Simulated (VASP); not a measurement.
# Lu (Pm-3m) in VASP: notebook

Lu is run at these levels: LDA; tasks: single point, relaxation of cell and atoms.

All numbers are computed with VASP 6.6.1; they aren't measurements. Logs are shortened: lines on timing, memory, paths and dates and some standing lists are left out, and cuts for length are marked.

## 1. The cell of the first run

Symmetry: Pm-3m, No. 221, cubic system. The conventional cell has a = 3.168 Å, b = 3.168 Å, c = 3.168 Å, α = 90.00°, β = 90.00°, γ = 90.00°. Lu (site symmetry m-3m) has 6 Lu at 3.17 Å within 4.2 Å.

This isn't the form of Lu at room conditions, which is hcp.

## 2. Single point, LDA (31.81 Å³/atom)

INCAR reads:

```
SYSTEM = Lu
ALGO = Normal ; EDIFF = 1E-6
ENCUT = 520 ; GGA = CA
ISIF = 2 ; ISMEAR = -1
LASPH = .True. ; LCHARG = .True.
LELF = .True. ; LREAL = .False.
LVHAR = .True. ; LWAVE = .False.
NBANDS = 18 ; NELM = 80
PREC = Accurate ; SIGMA = 0.1
```

KPOINTS reads:

```
k-points
0
Gamma
  12 12 12
  0 0 0
```

POSCAR reads:

```
Lu
1.0
    3.1684809850      0.0000000000      0.0000000000
    0.0000000000      3.1684809850      0.0000000000
    0.0000000000      0.0000000000      3.1684809850
Lu
1
Direct
    0.0000000000      0.0000000000      0.0000000000
```

Potentials or basis: VASP PAW PBE potentials, release 64 (Lu).

The run is started by

```sh
$ cat potpaw_PBE.64/Lu/POTCAR > POTCAR
$ mpirun -np 1 vasp_std > vasp.out
```

OUTCAR:

```text
SYSTEM = Lu
   EDIFF = 1E-6
   ENCUT = 520
   GGA = CA
   ISIF = 2
   ISMEAR = -1
   LASPH = .True.
   LREAL = .False.
   NELM = 80
   PREC = Accurate

 ion  position               nearest neighbor table
   1  0.000  0.000  0.000-

  LATTYP: Found a simple cubic cell.
 ALAT       =     3.1684809850

  Lattice vectors:

 A1 = (   3.1684809850,   0.0000000000,   0.0000000000)
 A2 = (   0.0000000000,   3.1684809850,   0.0000000000)
 A3 = (   0.0000000000,   0.0000000000,   3.1684809850)

Analysis of symmetry for initial positions (statically):
=====================================================================
 Subroutine PRICEL returns:
 Original cell was already a primitive cell.

 Routine SETGRP: Setting up the symmetry group for a
 simple cubic supercell.

 Subroutine GETGRP returns: Found 48 space group operations
 (whereof 48 operations were pure point group operations)
 out of a pool of 48 trial point group operations.

The static configuration has the point symmetry O_h .

Analysis of symmetry for dynamics (positions and initial velocities):
=====================================================================
 Subroutine PRICEL returns:
 Original cell was already a primitive cell.

 Routine SETGRP: Setting up the symmetry group for a
 simple cubic supercell.

 Subroutine GETGRP returns: Found 48 space group operations
 (whereof 48 operations were pure point group operations)
 out of a pool of 48 trial point group operations.

The dynamic configuration has the point symmetry O_h .

 Subroutine INISYM returns: Found 48 space group operations
 (whereof 48 operations are pure point group operations),
 and found     1 'primitive' translations

----------------------------------------------------------------------------------------

                                     Primitive cell

  volume of cell :      31.8092

  direct lattice vectors                    reciprocal lattice vectors
     3.168480985  0.000000000  0.000000000     0.315608648  0.000000000  0.000000000
     0.000000000  3.168480985  0.000000000     0.000000000  0.315608648  0.000000000
     0.000000000  0.000000000  3.168480985     0.000000000  0.000000000  0.315608648

  length of vectors
     3.168480985  3.168480985  3.168480985     0.315608648  0.315608648  0.315608648

  position of ions in fractional coordinates (direct lattice)
     0.000000000  0.000000000  0.000000000

  ion indices of the primitive-cell ions
   primitive index   ion index
                 1           1

----------------------------------------------------------------------------------------

 KPOINTS: k-points

Automatic generation of k-mesh.
 Grid dimensions read from file:
 generate k-points for:   12   12   12

 Generating k-lattice:

  Cartesian coordinates                     Fractional coordinates (reciprocal lattice)
     0.026300721  0.000000000  0.000000000     0.083333333  0.000000000  0.000000000
     0.000000000  0.026300721  0.000000000     0.000000000  0.083333333  0.000000000
     0.000000000  0.000000000  0.026300721     0.000000000  0.000000000  0.083333333

  Length of vectors
     0.026300721  0.026300721  0.026300721

  Shift w.r.t. Gamma in fractional coordinates (k-lattice)
     0.000000000  0.000000000  0.000000000

 Subroutine IBZKPT returns following result:
 ===========================================

 Found     84 irreducible k-points:

 Following reciprocal coordinates:
            Coordinates               Weight
  0.000000  0.000000  0.000000      1.000000
  0.083333  0.000000  0.000000      6.000000
  0.166667  0.000000  0.000000      6.000000
  0.250000  0.000000  0.000000      6.000000
  0.333333  0.000000  0.000000      6.000000
  0.416667  0.000000  0.000000      6.000000
[... 16 lines left out ...]
  0.333333  0.333333  0.000000     12.000000
  0.416667  0.333333  0.000000     24.000000
 [... further k-points ...]
   k-points           NKPTS =     84   k-points in BZ     NKDIM =     84   number of bands    NBANDS=     18
   number of dos      NEDOS =    301   number of ions     NIONS =      1
   total plane-waves  NPLWV =  13824
   dimension x,y,z NGX =    24 NGY =   24 NGZ =   24
   dimension x,y,z NGXF=    48 NGYF=   48 NGZF=   48
   ions per type =               1
   NGX,Y,Z   is equivalent  to a cutoff of  12.59, 12.59, 12.59 a.u.
   NGXF,Y,Z  is equivalent  to a cutoff of  25.18, 25.18, 25.18 a.u.
 SYSTEM =  Lu
   PREC   = accura    normal or accurate (medium, high low for compatibility)
   ISTART =      0    job   : 0-new  1-cont  2-samecut
   ICHARG =      2    charge: 1-file 2-atom 10-const
   ISPIN  =      1    spin polarized calculation?
   LNONCOLLINEAR =      F non collinear calculations
   LSORBIT =      F    spin-orbit coupling
   LASPH  =      T    aspherical Exc in radial PAW
   ENCUT  =  520.0 eV  38.22 Ry    6.18 a.u.   5.89  5.89  5.89*2*pi/ulx,y,z
   NELM   =     80;   NELMIN=  2; NELMDL= -5     # of ELM steps
   EDIFF  = 0.1E-05   stopping-criterion for ELM
   LREAL  =      F    real-space projection
   EDIFFG = 0.1E-04   stopping-criterion for IOM
   NSW    =      0    number of steps for IOM
   IBRION =     -1    ionic relax: 0-MD 1-quasi-New 2-CG
   NFREE  =      0    steps in history (QN), initial steepest desc. (CG)
   ISIF   =      2    stress and relaxation
   ISYM   =      2    0-nonsym 1-usesym 2-fastsym
   POTIM  = 0.5000    time-step for ionic-motion
   TEBEG  =    0.0;   TEEND  =   0.0 temperature during run
   PSTRESS=    0.0 pullay stress
   NELECT =      25.0000    total number of electrons
   NUPDOWN=      -1.0000    fix difference up-down
   EMIN   =  10.00;   EMAX   =-10.00  energy-range for DOS
   EFERMI =   0.00;   METHOD = LEGACY
   ISMEAR =    -1;   SIGMA  =   0.10  broadening in eV -4-tet -1-fermi 0-gaus
   EFERMI_NEDOS =   21; number of points for ismear=-14 and -15
   IALGO  =     38    algorithm
   IMIX   =      4    mixing-type and parameters
     AMIX     =   0.40;   BMIX     =  1.00
     AMIX_MAG =   1.60;   BMIX_MAG =  1.00
  volume/ion in A,a.u.               =      31.81       214.66
  Fermi-wavevector in a.u.,A,eV,Ry     =   1.510789  2.854977 31.055060  2.282483
  Thomas-Fermi vector in A             =   2.620932
   LORBIT       =      0    0 simple, 1 ext, 2 COOP (PROOUT), +10 PAW based schemes
   GGA     = CA    functional components
   LHFCALC =     F    Hartree Fock is set to
   AEXX    =    0.0000 exact exchange contribution
   IVDW    =     0    specifies the selected vdW correction
   LEPSILON=     F    determine dielectric tensor
   LRPA    =     F    only Hartree local field effects (RPA)
 non-spin polarized calculation
  energy-cutoff  :      520.00
  volume of cell :       31.81
 maximum number of plane-waves:       876
 NGX is ok and might be reduce to    24

 number of electron      24.9999983 magnetization

 Free energy of the ion-electron system (eV)
  ---------------------------------------------------
  ext. energy  EPLUGINS =         0.00000000
  ---------------------------------------------------
  free energy    TOTEN  =        -4.32893810 eV

  energy without entropy =       -4.26271905  energy(sigma->0) =       -4.29582858

 E-fermi :   1.5105     XC(G=0): -10.4869

 val. band max:        1.4934011733   @ k =   0.2500   0.0833   0.0000
 cond. band min:       1.5384701117   @ k =   0.1667   0.0833   0.0000
 fundamental gap:      0.0450689384
 Fermi energy:         1.5104752480

 k-point     1 :       0.0000    0.0000    0.0000
  band No.  band energies     occupation
      1     -54.7761      2.00000
      2     -25.3451      2.00000
      3     -25.3451      2.00000
      4     -25.3451      2.00000
      5      -4.1208      2.00000
      6      -3.8505      2.00000
[... 10 lines left out ...]
     17       7.6454      0.00000
     18      12.3734      0.00000

 k-point     2 :       0.0833    0.0000    0.0000
  band No.  band energies     occupation
      1     -54.7739      2.00000
      2     -25.3877      2.00000
      3     -25.3416      2.00000
      4     -25.3416      2.00000
      5      -3.9752      2.00000
      6      -3.8532      2.00000
[... 10 lines left out ...]
     17       7.6654      0.00000
     18      11.5867      0.00000

 k-point     3 :       0.1667    0.0000    0.0000
  band No.  band energies     occupation
      1     -54.7681      2.00000
      2     -25.5023      2.00000
      3     -25.3319      2.00000
      4     -25.3319      2.00000
      5      -3.8603      2.00000
      6      -3.8480      2.00000
[... 10 lines left out ...]
     17       7.7205      0.00000
     18      10.2889      0.00000

 k-point     4 :       0.2500    0.0000    0.0000
  band No.  band energies     occupation
      1     -54.7601      2.00000
      2     -25.6550      2.00000
      3     -25.3186      2.00000
      4     -25.3186      2.00000
      5      -3.8705      2.00000
      6      -3.8698      2.00000
[... 10 lines left out ...]
     17       7.7974      0.00000
     18       9.3239      0.00000

 k-point     5 :       0.3333    0.0000    0.0000
  band No.  band energies     occupation
      1     -54.7521      2.00000
      2     -25.8038      2.00000
      3     -25.3053      2.00000
      4     -25.3053      2.00000
      5      -3.8917      2.00000
      6      -3.8790      2.00000
[... 10 lines left out ...]
     17       7.8760      0.00000
     18       9.0683      0.00000

 k-point     6 :       0.4167    0.0000    0.0000
  band No.  band energies     occupation
      1     -54.7463      2.00000
      2     -25.9103      2.00000
      3     -25.2955      2.00000
      4     -25.2955      2.00000
      5      -3.9061      2.00000
      6      -3.8855      2.00000
[... 307 lines left out ...]
 k-point    21 :       0.4167    0.2500    0.0000
  band No.  band energies     occupation
      1     -54.7306      2.00000
      2     -25.8719      2.00000
      3     -25.5926      2.00000
      4     -25.2701      2.00000
      5      -3.8976      2.00000
      6      -3.8654      2.00000
[... 10 lines left out ...]
     17       6.4271      0.00000
     18       9.8635      0.00000

 k-point    22 :       0.5000    0.2500    0.0000
  band No.  band energies     occupation
      1     -54.7285      2.00000
      2     -25.9095      2.00000
      3     -25.5882      2.00000
      4     -25.2666      2.00000
      5      -3.9022      2.00000
      6      -3.8650      2.00000
[... 10 lines left out ...]
     17       6.4594      0.00000
     18       9.8777      0.00000

 k-point    23 :       0.3333    0.3333    0.0000
  band No.  band energies     occupation
      1     -54.7286      2.00000
      2     -25.7552      2.00000
      3     -25.7430      2.00000
      4     -25.2668      2.00000
      5      -3.8841      2.00000
      6      -3.8820      2.00000
[... 10 lines left out ...]
     17       5.8684      0.00000
     18      10.1650      0.00000

 k-point    24 :       0.4167    0.3333    0.0000
  band No.  band energies     occupation
      1     -54.7228      2.00000
      2     -25.8525      2.00000
      3     -25.7356      2.00000
      4     -25.2574      2.00000
      5      -3.8951      2.00000
      6      -3.8817      2.00000
[... 10 lines left out ...]
     17       5.8602      0.00000
     18       9.8564      0.00000

 [... further k-points ...]

------------------------ aborting loop because EDIFF is reached ----------------------------------------

  FORCE on cell =-STRESS in cart. coord.  units (eV):
  Direction    XX          YY          ZZ          XY          YZ          ZX
  --------------------------------------------------------------------------------------
  -------------------------------------------------------------------------------------
  Total       -0.6303542     -0.6303542     -0.6303542      0.0000000     -0.0000000     -0.0000000
  in kB      -31.7498668    -31.7498668    -31.7498668      0.0000000     -0.0000000     -0.0000000
  external PRESSURE =     -31.7498668 kB  Pullay stress =       0.0000000 kB

 VOLUME and BASIS-vectors are now :
 -----------------------------------------------------------------------------
  energy-cutoff  :      520.00
  volume of cell :       31.81
      direct lattice vectors                 reciprocal lattice vectors
     3.168480985  0.000000000  0.000000000     0.315608648  0.000000000  0.000000000
     0.000000000  3.168480985  0.000000000     0.000000000  0.315608648  0.000000000
     0.000000000  0.000000000  3.168480985     0.000000000  0.000000000  0.315608648

 POSITION                                       TOTAL-FORCE (eV/Angst)
 -----------------------------------------------------------------------------------
      0.00000      0.00000      0.00000         0.000000      0.000000      0.000000
 -----------------------------------------------------------------------------------
    total drift:                                0.000000      0.000000     -0.000000

  FREE ENERGIE OF THE ION-ELECTRON SYSTEM (eV)
  ---------------------------------------------------
  free  energy   TOTEN  =        -4.3289381042 eV

  energy  without entropy=       -4.2627190531  energy(sigma->0) =       -4.29582858
```

Wall time 61 s (1 thread of Intel Xeon 8259CL, shared host); peak memory 0.14 GiB.

Results:

* Free energy: -4.3289 eV
* Pressure: -3.2 GPa
* Band gap on the k mesh: zero (an odd number of electrons rules out a gap without spin polarisation)

Levels at points of the mesh, in eV from the Fermi level:
```
           k point  band 11  band 12  band 13  band 14  band 15  band 16
(0.00, 0.00, 0.00)    -5.33    -5.30    -0.47    -0.47     6.13     6.13
(0.50, 0.00, 0.00)    -5.28    -2.68    -0.16     0.30     3.26     3.26
(0.50, 0.50, 0.00)    -5.27    -1.79    -0.20     3.54     3.54     3.88
(0.50, 0.50, 0.50)    -5.30    -0.43    -0.43    -0.43     6.38     7.88
```

Caveat: the cell stands under tension; the PAW data sets were made with another functional, which shifts forces and pressure a little; spin-orbit coupling is left out, which moves the levels of the heavy elements.

## 3. Single point, LDA

This run uses another cell than the first one, of 28.40 Å³/atom.

INCAR reads:

```
ALGO = Normal ; EDIFF = 1E-6
ENCUT = 520 ; GGA = CA
ISIF = 2 ; ISMEAR = -1
LASPH = True ; LCHARG = False
LREAL = False ; LWAVE = False
NBANDS = 18 ; NELM = 80
PREC = Accurate ; SIGMA = 0.1
```

KPOINTS reads:

```
k-points
0
Gamma
  17 17 17
```

POSCAR reads:

```
Lu
1.0
    3.0510203025      0.0000000000      0.0000000000
    0.0000000000      3.0510203025      0.0000000000
    0.0000000000      0.0000000000      3.0510203025
Lu
1
Direct
    0.0000000000      0.0000000000      0.0000000000
```

Potentials or basis: VASP PAW PBE potentials, release 64 (Lu).

The run is started by

```sh
$ cat potpaw_PBE.64/Lu/POTCAR > POTCAR
$ mpirun -np 1 vasp_std > vasp.out
```

Run time: 1.9 min. Hardware: 1 thread of Intel Xeon 8259CL, shared host; peak memory 0.17 GiB.

Results (log left out):

```yaml
Free_energy: -4.3629 eV
Pressure: 0.1 GPa
Band_gap_on_the_k_mesh: zero (an odd number of electrons rules out a gap without spin polarisation)
```

Levels at points of the mesh, in eV from the Fermi level:
| k point | band 10 | band 11 | band 12 | band 13 | band 14 | band 15 |
| --- | --- | --- | --- | --- | --- | --- |
| (0.00, 0.00, 0.00) | -5.16 | -5.16 | -5.12 | -0.64 | -0.64 | 6.87 |

Caveat: the PAW data sets were made with another functional, which shifts forces and pressure a little; spin-orbit coupling is left out, which moves the levels of the heavy elements.

(Continued in part 2 of 2.)

The gap in the log of VASP goes by the Fermi energy; the results here count the filled bands.